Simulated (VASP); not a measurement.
# HfSi3O2 (P-3m1) in VASP: single point with PBE

Aim: the single point of HfSi3O2 with PBE.

Program: VASP 6.6.1. These are calculated values, not measurements. Logs are shortened: lines on timing, memory, paths and dates and some standing lists are left out, and cuts for length are marked.

## Step 1: The cell of the first run

It takes space group P-3m1 (No. 164, trigonal). The conventional cell has a = 4.737 Å, b = 4.737 Å, c = 4.158 Å, α = 90.00°, β = 90.00°, γ = 120.00°. Hf (site symmetry -3m) has 6 O at 2.80 Å and 12 Si at 3.15 Å within 3.7 Å. Within 2.7 Å of Si (site symmetry 2/m) lie 2 O at 2.02 Å and 4 Si at 2.37 Å. Within 2.8 Å of O (site symmetry 3m) lie 3 Si at 2.02 Å and 3 Hf at 2.80 Å.

The cell was generated, and may not be a known phase.

## Step 2: Single point, PBE

File INCAR:

```
SYSTEM = HfSi3O2
PREC     = Accurate       ! precision mode
ENCUT    = 600            ! plane-wave cutoff, eV
EDIFF    = 1E-6           ! SCF threshold, eV
ISMEAR   = 0              ! smearing method
SIGMA    = 0.2            ! smearing width, eV
LREAL    = .False.        ! projectors in reciprocal space
LASPH    = .True.         ! aspherical terms in the spheres
NELM     = 120            ! most SCF steps
ALGO     = Normal         ! electronic algorithm
ISIF     = 2              ! what is computed and relaxed
LWAVE    = .False.        ! write WAVECAR
LCHARG   = .True.         ! write CHGCAR
GGA      = PE             ! functional
LELF     = .True.         ! ELF
LVHAR    = .True.       
NBANDS   = 26             ! bands
GGA_COMPAT= .False.
```

File KPOINTS:

```
Automatic mesh
0
Gamma
  4 4 4
  0 0 0
```

File POSCAR:

```
HfSi3O2
1.0
    4.7372685727     -0.0000000027      0.0000000000
   -2.3686342840      4.1025949299      0.0000000000
    0.0000000000      0.0000000000      4.1576806138
Hf Si O
1 3 2
Direct
    0.0000000000      0.0000000000      0.5000000000
    0.5000000000      0.0000000000      0.0000000000
    0.0000000000      0.5000000000      0.0000000000
    0.5000000000      0.5000000000      0.0000000000
    0.6666666667      0.3333333333      0.3566574994
    0.3333333333      0.6666666667      0.6433425006
```

Potentials or basis: VASP PAW PBE potentials, release 64 (Hf_pv, Si, O).

The run is started by

```console
$ cat potpaw_PBE.64/Hf_pv/POTCAR potpaw_PBE.64/Si/POTCAR potpaw_PBE.64/O/POTCAR > POTCAR
$ mpirun -np 1 vasp_std > vasp.out
```

OUTCAR:

```text
SYSTEM = HfSi3O2
   PREC = Accurate
   ENCUT = 600
   EDIFF = 1E-6
   ISMEAR = 0
   LREAL = .False.
   LASPH = .True.
   NELM = 120
   ISIF = 2
   GGA = PE

 ion  position               nearest neighbor table
   1  0.000  0.000  0.500-   5 2.80   6 2.80   5 2.80   6 2.80   5 2.80   6 2.80   2 3.15   2 3.15
                             2 3.15   2 3.15   3 3.15   3 3.15   3 3.15   3 3.15   4 3.15   4 3.15
   2  0.500  0.000  0.000-   5 2.02   6 2.02   4 2.37   4 2.37   3 2.37   3 2.37   1 3.15   1 3.15
                             1 3.15   1 3.15
   3  0.000  0.500  0.000-   5 2.02   6 2.02   4 2.37   4 2.37   2 2.37   2 2.37   1 3.15   1 3.15
                             1 3.15   1 3.15
   4  0.500  0.500  0.000-   5 2.02   6 2.02   3 2.37   3 2.37   2 2.37   2 2.37   1 3.15   1 3.15
                             1 3.15   1 3.15
   5  0.667  0.333  0.357-   3 2.02   2 2.02   4 2.02   1 2.80   1 2.80   1 2.80
   6  0.333  0.667  0.643-   3 2.02   2 2.02   4 2.02   1 2.80   1 2.80   1 2.80

  LATTYP: Found a hexagonal cell.
 ALAT       =     4.7372685727
 C/A-ratio  =     0.8776535571

  Lattice vectors:

 A1 = (   4.7372685727,  -0.0000000027,   0.0000000000)
 A2 = (  -2.3686342840,   4.1025949299,   0.0000000000)
 A3 = (   0.0000000000,   0.0000000000,   4.1576806138)

Analysis of symmetry for initial positions (statically):
=====================================================================
 Subroutine PRICEL returns:
 Original cell was already a primitive cell.

 Routine SETGRP: Setting up the symmetry group for a
 hexagonal supercell.

 Subroutine GETGRP returns: Found 12 space group operations
 (whereof 12 operations were pure point group operations)
 out of a pool of 24 trial point group operations.

The static configuration has the point symmetry D_3d.

Analysis of symmetry for dynamics (positions and initial velocities):
=====================================================================
 Subroutine PRICEL returns:
 Original cell was already a primitive cell.

 Routine SETGRP: Setting up the symmetry group for a
 hexagonal supercell.

 Subroutine GETGRP returns: Found 12 space group operations
 (whereof 12 operations were pure point group operations)
 out of a pool of 24 trial point group operations.

The dynamic configuration has the point symmetry D_3d.

 Subroutine INISYM returns: Found 12 space group operations
 (whereof 12 operations are pure point group operations),
 and found     1 'primitive' translations

[... 93 lines left out ...]
   NSW    =      0    number of steps for IOM
   IBRION =     -1    ionic relax: 0-MD 1-quasi-New 2-CG
   NFREE  =      0    steps in history (QN), initial steepest desc. (CG)
   ISIF   =      2    stress and relaxation
   ISYM   =      2    0-nonsym 1-usesym 2-fastsym
   POTIM  = 0.5000    time-step for ionic-motion
   TEBEG  =    0.0;   TEEND  =   0.0 temperature during run
   PSTRESS=    0.0 pullay stress
   NELECT =      34.0000    total number of electrons
   NUPDOWN=      -1.0000    fix difference up-down
   EMIN   =  10.00;   EMAX   =-10.00  energy-range for DOS
   EFERMI =   0.00;   METHOD = LEGACY
   ISMEAR =     0;   SIGMA  =   0.20  broadening in eV -4-tet -1-fermi 0-gaus
   EFERMI_NEDOS =   21; number of points for ismear=-14 and -15
   IALGO  =     38    algorithm
   IMIX   =      4    mixing-type and parameters
     AMIX     =   0.40;   BMIX     =  1.00
     AMIX_MAG =   1.60;   BMIX_MAG =  1.00
  volume/ion in A,a.u.               =      13.47        90.88
  Fermi-wavevector in a.u.,A,eV,Ry     =   1.226748  2.318217 20.475539  1.504910
  Thomas-Fermi vector in A             =   2.361737
   LORBIT       =      0    0 simple, 1 ext, 2 COOP (PROOUT), +10 PAW based schemes
   GGA     = PE    functional components
   LHFCALC =     F    Hartree Fock is set to
   AEXX    =    0.0000 exact exchange contribution
   IVDW    =     0    specifies the selected vdW correction
   LEPSILON=     F    determine dielectric tensor
   LRPA    =     F    only Hartree local field effects (RPA)
 non-spin polarized calculation
 Gauss-broadening in eV      SIGMA  =   0.20
  energy-cutoff  :      600.00
  volume of cell :       80.80
 maximum number of plane-waves:      2729
 NGX is ok and might be reduce to    40
   NGX = 19   NGY = 19   NGZ = 17

 number of electron      33.9999997 magnetization

 Free energy of the ion-electron system (eV)
  ---------------------------------------------------
  ext. energy  EPLUGINS =         0.00000000
  ---------------------------------------------------
  free energy    TOTEN  =       -37.42426653 eV

  energy without entropy =      -37.37271138  energy(sigma->0) =      -37.39848896

 E-fermi :   8.2737     XC(G=0): -11.1966

 val. band max:        8.1692759206   @ k =   0.2500   0.2500   0.0000
 cond. band min:       8.2818500073   @ k =   0.2500   0.0000   0.2500
 fundamental gap:      0.1125740867
 Fermi energy:         8.2736586343

 k-point     1 :       0.0000    0.0000    0.0000
  band No.  band energies     occupation
      1     -24.5888      2.00000
      2     -24.5888      2.00000
      3     -24.4350      2.00000
      4     -12.8696      2.00000
      5     -12.0234      2.00000
      6      -2.8704      2.00000
[... 366 lines left out ...]
     25      11.8639      0.00000
     26      12.5989      0.00000

------------------------ aborting loop because EDIFF is reached ----------------------------------------

  FORCE on cell =-STRESS in cart. coord.  units (eV):
  Direction    XX          YY          ZZ          XY          YZ          ZX
  --------------------------------------------------------------------------------------
  -------------------------------------------------------------------------------------
  Total       -0.0225133     -0.0225133      0.1201362     -0.0000000     -0.0000000      0.0000000
  in kB       -0.4463869     -0.4463869      2.3820274     -0.0000000     -0.0000000      0.0000000
  external PRESSURE =       0.4964179 kB  Pullay stress =       0.0000000 kB

 VOLUME and BASIS-vectors are now :
 -----------------------------------------------------------------------------
  energy-cutoff  :      600.00
  volume of cell :       80.80
      direct lattice vectors                 reciprocal lattice vectors
     4.737268573 -0.000000003  0.000000000     0.211092106  0.121874084  0.000000000
    -2.368634284  4.102594930  0.000000000     0.000000000  0.243748169  0.000000000
     0.000000000  0.000000000  4.157680614     0.000000000  0.000000000  0.240518715

 POSITION                                       TOTAL-FORCE (eV/Angst)
 -----------------------------------------------------------------------------------
      0.00000      0.00000      2.07884         0.000000      0.000000      0.000000
      2.36863     -0.00000      0.00000         0.000000      0.000000      0.000000
     -1.18432      2.05130      0.00000         0.000000      0.000000      0.000000
      1.18432      2.05130      0.00000         0.000000      0.000000      0.000000
      2.36863      1.36753      1.48287        -0.000000     -0.000000      0.092519
      0.00000      2.73506      2.67481         0.000000      0.000000     -0.092519
 -----------------------------------------------------------------------------------
    total drift:                                0.000000     -0.000000     -0.000000

  FREE ENERGIE OF THE ION-ELECTRON SYSTEM (eV)
  ---------------------------------------------------
  free  energy   TOTEN  =       -37.4242665313 eV

  energy  without entropy=      -37.3727113837  energy(sigma->0) =      -37.39848896
```

OSZICAR:

```text
N       E                     dE             d eps       ncg     rms          rms(c)
DAV:   1     0.144030282586E+03    0.14403E+03   -0.18168E+04   676   0.135E+03
DAV:   2    -0.313416723300E+02   -0.17537E+03   -0.16586E+03   804   0.279E+02
DAV:   3    -0.426605400169E+02   -0.11319E+02   -0.11173E+02   894   0.590E+01
DAV:   4    -0.428036815588E+02   -0.14314E+00   -0.14287E+00   806   0.745E+00
DAV:   5    -0.428053578406E+02   -0.16763E-02   -0.16754E-02   882   0.756E-01    0.208E+01
DAV:   6    -0.376736900523E+02    0.51317E+01   -0.16305E+01   730   0.244E+01    0.192E+01
DAV:   7    -0.374705810673E+02    0.20311E+00   -0.20722E+00   806   0.847E+00    0.139E+01
DAV:   8    -0.375103709332E+02   -0.39790E-01   -0.88084E-01   780   0.484E+00    0.197E+00
DAV:   9    -0.374317967288E+02    0.78574E-01   -0.46627E-01   746   0.327E+00    0.148E+00
DAV:  10    -0.374243734455E+02    0.74233E-02   -0.33651E-02   738   0.989E-01    0.228E-01
DAV:  11    -0.374243131020E+02    0.60343E-04   -0.31402E-03   816   0.319E-01    0.257E-01
DAV:  12    -0.374242738701E+02    0.39232E-04   -0.55615E-04   832   0.145E-01    0.329E-02
DAV:  13    -0.374242685854E+02    0.52848E-05   -0.58959E-05   836   0.472E-02    0.175E-02
DAV:  14    -0.374242665804E+02    0.20049E-05   -0.51794E-06   802   0.155E-02    0.661E-03
DAV:  15    -0.374242665313E+02    0.49169E-07   -0.28645E-06   566   0.100E-02
   1 F= -.37424267E+02 E0= -.37398489E+02  d E =-.515551E-01
```

stdout:

```text
POSCAR found type information on POSCAR HfSiO
 POSCAR found :  3 types and       6 ions
 scaLAPACK will be used
 LDA part: xc-table for (Slater+PW92), standard interpolation
 POSCAR, INCAR and KPOINTS ok, starting setup
 FFT: planning ... GRIDC
 FFT: planning ... GRID_SOFT
 FFT: planning ... GRID
 WAVECAR not read
 entering main loop
```

Wall time 35 s (1 thread of Intel Xeon 8481C, shared host); peak memory 0.24 GiB.

What came out:

| Quantity | Value |
| --- | --- |
| Free energy | -37.4243 eV |
| Pressure | 0.0 GPa |
| Largest force | 0.093 eV/Å |
| Band gap on the k mesh | zero (bands 17 and 18 overlap by 1.56 eV) |

Forces in eV/Å, atoms in the order of the input:
```
Hf   0.000  0.000  0.000
Si   0.000  0.000  0.000
Si   0.000  0.000  0.000
Si   0.000  0.000  0.000
O    0.000  0.000  0.093
O    0.000  0.000 -0.093
```

Caveat: the k points lie up to 0.38 Å⁻¹ apart, too coarse for converged energies and pressures of a metal; spin-orbit coupling is left out, which moves the levels of the heavy elements.

The gap in the log of VASP goes by the Fermi energy; the results here count the filled bands.